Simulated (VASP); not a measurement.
# SrCd3 (Fm-3m) in VASP: a series of runs, part 2 of 2

VASP 6.6.1.

**3. Single point, LDA**

This run uses another cell than the first one, of 23.52 Å³/atom.

INCAR reads:

```
PREC = Accurate
ENCUT = 500
EDIFF = 1E-6
ISMEAR = -1
SIGMA = 0.1
LREAL = F
LASPH = T
NELM = 120
ALGO = Normal
ISIF = 2
LWAVE = F
LCHARG = T
GGA = CA
LELF = T
LVHAR = T
NBANDS = 31
GGA_COMPAT = F
```

KPOINTS reads:

```
Automatic mesh
0
Gamma
  6 6 6
```

POSCAR reads:

```
SrCd3
1.0
    0.0000000000      3.6097827474      3.6097827474
    3.6097827474      0.0000000000      3.6097827474
    3.6097827474      3.6097827474      0.0000000000
Sr Cd
1 3
Direct
    0.0000000000      0.0000000000      0.0000000000
    0.5000000000      0.5000000000      0.5000000000
    0.2500000000      0.2500000000      0.2500000000
    0.7500000000      0.7500000000      0.7500000000
```

Potentials or basis: VASP PAW LDA potentials, release 64 (Sr_sv, Cd).

Started as:

```bash
$ cat potpaw_LDA.64/Sr_sv/POTCAR potpaw_LDA.64/Cd/POTCAR > POTCAR
$ mpirun -np 1 vasp_std > vasp.out
```

OUTCAR:

```text
PREC = Accurate
   ENCUT = 500
   EDIFF = 1E-6
   ISMEAR = -1
   LREAL = F
   LASPH = T
   NELM = 120
   ISIF = 2
   GGA = CA

 ion  position               nearest neighbor table
   1  0.000  0.000  0.000-   4 3.13   4 3.13   4 3.13   3 3.13   3 3.13   3 3.13   4 3.13   3 3.13
                             2 3.61   2 3.61   2 3.61   2 3.61   2 3.61   2 3.61
   2  0.500  0.500  0.500-   3 3.13   3 3.13   3 3.13   4 3.13   4 3.13   4 3.13   4 3.13   3 3.13
                             1 3.61   1 3.61   1 3.61   1 3.61   1 3.61   1 3.61
   3  0.250  0.250  0.250-   1 3.13   1 3.13   1 3.13   2 3.13   2 3.13   2 3.13   2 3.13   1 3.13
                             4 3.61   4 3.61   4 3.61   4 3.61   4 3.61   4 3.61
   4  0.750  0.750  0.750-   2 3.13   2 3.13   2 3.13   1 3.13   1 3.13   1 3.13   2 3.13   1 3.13
                             3 3.61   3 3.61   3 3.61   3 3.61   3 3.61   3 3.61

  LATTYP: Found a face centered cubic cell.
 ALAT       =     7.2195654948

  Lattice vectors:

 A1 = (   0.0000000000,   3.6097827474,   3.6097827474)
 A2 = (   3.6097827474,   0.0000000000,   3.6097827474)
 A3 = (   3.6097827474,   3.6097827474,   0.0000000000)

Analysis of symmetry for initial positions (statically):
=====================================================================
[... 171 lines left out ...]
 fundamental gap:      0.1594818527
 Fermi energy:         2.8069874470

 k-point     1 :       0.0000    0.0000    0.0000
  band No.  band energies     occupation
      1     -32.1868      2.00000
      2     -14.4473      2.00000
      3     -14.4473      2.00000
      4     -14.4473      2.00000
      5      -6.4127      2.00000
      6      -6.4127      2.00000
[... 533 lines left out ...]
     30       9.9957      0.00000
     31      10.0904      0.00000

------------------------ aborting loop because EDIFF is reached ----------------------------------------

  FORCE on cell =-STRESS in cart. coord.  units (eV):
  Direction    XX          YY          ZZ          XY          YZ          ZX
  --------------------------------------------------------------------------------------
  -------------------------------------------------------------------------------------
  Total       -0.0930215     -0.0930215     -0.0930215     -0.0000000     -0.0000000      0.0000000
  in kB       -1.5842386     -1.5842386     -1.5842386     -0.0000000     -0.0000000      0.0000000
  external PRESSURE =      -1.5842386 kB  Pullay stress =       0.0000000 kB

 VOLUME and BASIS-vectors are now :
 -----------------------------------------------------------------------------
  energy-cutoff  :      500.00
  volume of cell :       94.07
      direct lattice vectors                 reciprocal lattice vectors
     0.000000000  3.609782747  3.609782747    -0.138512491  0.138512491  0.138512491
     3.609782747  0.000000000  3.609782747     0.138512491 -0.138512491  0.138512491
     3.609782747  3.609782747  0.000000000     0.138512491  0.138512491 -0.138512491

 POSITION                                       TOTAL-FORCE (eV/Angst)
 -----------------------------------------------------------------------------------
      0.00000      0.00000      0.00000         0.000000      0.000000      0.000000
      3.60978      3.60978      3.60978         0.000000      0.000000      0.000000
      1.80489      1.80489      1.80489        -0.000000     -0.000000      0.000000
      5.41467      5.41467      5.41467         0.000000     -0.000000     -0.000000
 -----------------------------------------------------------------------------------
    total drift:                               -0.000000      0.000000      0.000000

  FREE ENERGIE OF THE ION-ELECTRON SYSTEM (eV)
  ---------------------------------------------------
  free  energy   TOTEN  =        -7.5303214814 eV

  energy  without entropy=       -7.4798106505  energy(sigma->0) =       -7.50506607
```

OSZICAR:

```text
N       E                     dE             d eps       ncg     rms          rms(c)
DAV:   1     0.355169118106E+03    0.35517E+03   -0.23572E+04   992   0.143E+03
DAV:   2     0.484388812698E+01   -0.35033E+03   -0.33706E+03  1083   0.383E+02
DAV:   3    -0.773698002696E+01   -0.12581E+02   -0.12493E+02  1240   0.768E+01
DAV:   4    -0.811640837694E+01   -0.37943E+00   -0.37907E+00  1410   0.803E+00
DAV:   5    -0.811870727174E+01   -0.22989E-02   -0.22988E-02  1177   0.649E-01    0.257E+01
DAV:   6    -0.757430914090E+01    0.54440E+00   -0.15276E+00  1241   0.104E+01    0.130E+01
DAV:   7    -0.753530445888E+01    0.39005E-01   -0.19719E-01  1168   0.258E+00    0.266E+00
DAV:   8    -0.753085156769E+01    0.44529E-02   -0.20429E-02  1152   0.130E+00    0.646E-01
DAV:   9    -0.753030801769E+01    0.54355E-03   -0.16971E-03  1393   0.257E-01    0.973E-02
DAV:  10    -0.753031532526E+01   -0.73076E-05   -0.13923E-04  1410   0.707E-02    0.353E-02
DAV:  11    -0.753032109187E+01   -0.57666E-05   -0.13378E-05  1423   0.178E-02    0.176E-02
DAV:  12    -0.753032148141E+01   -0.38954E-06   -0.98817E-07   744   0.665E-03
   1 F= -.75303215E+01 E0= -.75050661E+01  d E =-.505108E-01
```

Run time: 57 s. Hardware: 1 thread of Intel Xeon 8481C, shared host; peak memory 0.21 GiB.

Results:

```yaml
Free_energy: -7.5303 eV
Pressure: -0.2 GPa
Band_gap_on_the_k_mesh: zero (bands 23 and 24 overlap by 1.53 eV)
```

**4. Single point, LDA**

This run uses another cell than the first one, of 23.29 Å³/atom.

INCAR reads:

```
SYSTEM = SrCd3
ALGO = Normal ; EDIFF = 1E-6
ENCUT = 500 ; GGA = CA
GGA_COMPAT = .False. ; ISIF = 2
ISMEAR = -1 ; LASPH = .True.
LCHARG = .False. ; LREAL = .False.
LWAVE = .False. ; NBANDS = 31
NELM = 120 ; PREC = Accurate
SIGMA = 0.1
```

KPOINTS reads:

```
k-points
0
Gamma
  6 6 6
  0 0 0
```

POSCAR reads:

```
SrCd3
1.0
    0.0000000000      3.5978297369      3.5978297369
    3.5978297369      0.0000000000      3.5978297369
    3.5978297369      3.5978297369      0.0000000000
Sr Cd
1 3
Direct
    0.0000000000      0.0000000000      0.0000000000
    0.5000000000      0.5000000000      0.5000000000
    0.2500000000      0.2500000000      0.2500000000
    0.7500000000      0.7500000000      0.7500000000
```

Started as:

```bash
$ cat potpaw_LDA.64/Sr_sv/POTCAR potpaw_LDA.64/Cd/POTCAR > POTCAR
$ mpirun -np 1 vasp_std > vasp.out
```

It took 84 s on 1 thread of Intel Xeon (Emerald Rapids), shared host; peak memory 0.21 GiB.

It converged, with:

| Quantity | Value |
| --- | --- |
| Free energy | -7.5297 eV |
| Pressure | 0.3 GPa |
| Band gap on the k mesh | zero (bands 23 and 24 overlap by 1.53 eV) |

Levels at points of the mesh, in eV from the Fermi level:
```tsv
k point	band 20	band 21	band 22	band 23	band 24	band 25	band 26	band 27
(0.00, 0.00, 0.00)	-7.63	0.11	0.11	0.11	0.46	2.67	2.67	2.67
(0.50, 0.00, 0.00)	-5.04	-4.98	-0.34	-0.34	0.57	2.06	3.02	3.02
(0.50, 0.50, 0.00)	-4.38	-4.13	-2.36	-0.76	-0.76	2.05	3.45	3.45
```

**5. Overview**

```csv
cell,gap on the mesh (eV),pressure (GPa)
"a = 5.071 Å, angles 60.0°, 4 atoms",none,0.9
"a = 5.105 Å, angles 60.0°, 4 atoms",none,-0.2
"a = 5.088 Å, angles 60.0°, 4 atoms",none,0.3
```

Alike in all rows: task single point; level LDA; potentials or basis VASP PAW LDA potentials, release 64 (Sr_sv, Cd); no spin polarisation; k mesh 6 × 6 × 6; cutoff (eV) 500; smearing fermi-dirac 0.1 eV.

Total energies depend on the potentials used, so only differences within one code and one set of settings carry meaning.

The gap in the log of VASP goes by the Fermi energy; the results here count the filled bands.